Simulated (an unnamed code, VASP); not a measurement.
## ScGa7N8: VASP beside the unnamed code

```xyz
16
Lattice="3.2230 -0.0028 5.2173 3.2230 0.0028 -5.2173 -3.2230 5.5887 -0.0031" Properties=species:S:1:pos:R:3 pbc="T T T"
Sc    0.0000    1.8717   -0.0225
Ga   -1.5943    4.6606   -0.0106
Ga    3.2230    1.8483   -0.0035
Ga    1.5943    4.6606   -0.0106
Ga    1.6240    0.9184   -2.6031
Ga    1.5989    0.9156    2.6142
Ga    0.0000    3.7492   -2.6428
Ga    0.0000    3.7321    2.6366
N     3.2230    1.8757   -3.1670
N     3.2230    1.8588    1.9909
N     1.6230    4.6568   -3.2628
N     1.6000    4.6540    1.9545
N     1.6757    0.8871   -0.6594
N     0.0000    3.8076   -0.6978
N     4.7702    0.8871   -0.6594
N     3.2230    3.7286   -0.6149
```

Alike in both runs: functional r2SCAN; k mesh 4 × 4 × 4; occupations gaussian, width 0.1 eV; no spin polarisation.

The unnamed code relaxed the structure, and its values are those at the end. VASP's run is a single point on that final structure, the one shown.

|  | VASP | unnamed code |
| --- | --- | --- |
| version | VASP 6.6.1 | unnamed code |
| potentials or method | VASP PAW PBE potentials, release 64 (Sc_sv, Ga_d, N) | scalar-relativistic, plane waves, PAW |
| plane-wave cutoff (eV) | 520 | 600 |
| valence electrons in the cell | 142 | 142 |

The unnamed code gave:

```
gap on the k mesh at the Fermi level (eV) : 2.57
least direct gap on the mesh (eV)         : 2.57
pressure (GPa)                            : 0.0
rms of the force components (eV/Å)        : 0.010
```

Estimate VASP's values.

gap on the k mesh at the Fermi level (eV): 2.56; least direct gap on the mesh (eV): 2.56; pressure (GPa): 1.0; rms of the force components (eV/Å): 0.015.

VASP's potentials were made for PBE, not for r2SCAN. With one functional, cell and mesh, what is left measures potentials, basis and numerics.

How long it took:

- unnamed code: 71 s of wall time on 8 threads of an Intel Xeon Platinum 8175M (Skylake/Cascade Lake), started by `dft run input.yaml --threads 8 --pin off --max-ram 24576MiB --backend cpu --events-out ev --progress --plain --runs-dir out`.

Each time is that of a single run on a shared host, so it is rough. The unnamed code's time covers its whole relaxation, of 5 steps. The unnamed code was a development build.
